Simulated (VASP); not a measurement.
A run of VASP 6.6.1 is set up as follows.

File INCAR:

```
SYSTEM = GaP
ALGO     = Normal         ! electronic algorithm
DIPOL    = 0.5 0.5 0.367
EDIFF    = 1E-6           ! SCF threshold, eV
ENCUT    = 400            ! plane-wave cutoff, eV
GGA      = PE             ! functional
GGA_COMPAT= .FALSE.      
IDIPOL   = 3            
ISIF     = 2              ! what is computed and relaxed
ISMEAR   = 0              ! smearing method
IVDW     = 12             ! dispersion correction
LASPH    = .TRUE.         ! aspherical terms in the spheres
LCHARG   = .TRUE.         ! write CHGCAR
LDIPOL   = .TRUE.       
LELF     = .TRUE.         ! ELF
LREAL    = .FALSE.        ! projectors in reciprocal space
LVACPOTAV= .TRUE.       
LVHAR    = .TRUE.       
LWAVE    = .FALSE.        ! write WAVECAR
NBANDS   = 26             ! bands
NELM     = 120            ! most SCF steps
NELMDL   = -8           
PREC     = Accurate       ! precision mode
SIGMA    = 0.05           ! smearing width, eV
```

The input KPOINTS:

```
k-points
0
G
  9 9 1
  0 0 0
```

The input POSCAR:

```
GaP
1.0
    3.8812079030      0.0000000000      0.0000000000
   -1.9406039515      3.3612246414      0.0000000000
    0.0000000000      0.0000000000     18.2936108563
Ga P
2 2
Direct
    0.3333333333      0.6666666667      0.2676784516
    0.6666666667      0.3333333333      0.4877993156
    0.6666666667      0.3333333333      0.2459875218
    1.0000000000      0.0000000000      0.4661083859
```

Potentials or basis: VASP PAW PBE potentials, release 64 (Ga_d, P).

Launch:

```bash
$ cat potpaw_PBE.64/Ga_d/POTCAR potpaw_PBE.64/P/POTCAR > POTCAR
$ mpirun -np 1 vasp_std > vasp.out
```

Question: Estimate the dispersion energy per atom.

Answer: -0.179 eV.

Question: Estimate the band gap on the k mesh.

Answer: 1.26 eV (least direct gap 1.61 eV).

Question: Estimate the largest force.

Answer: 0.086 eV/Å.

Forces on the atoms (eV/Å):
```
Ga   0.000  0.000  0.086
Ga   0.000  0.000 -0.053
P    0.000  0.000  0.027
P    0.000  0.000 -0.061
```

Caveat: the cell differs from its parent crystal (layers slid over each other).

Timing: the PBE+D3(BJ) single point behind this (4 atoms in its input) took 90 s (wall time) on one MPI rank of AMD EPYC 7R43 (Zen 3). The host was shared, so the time is rough.
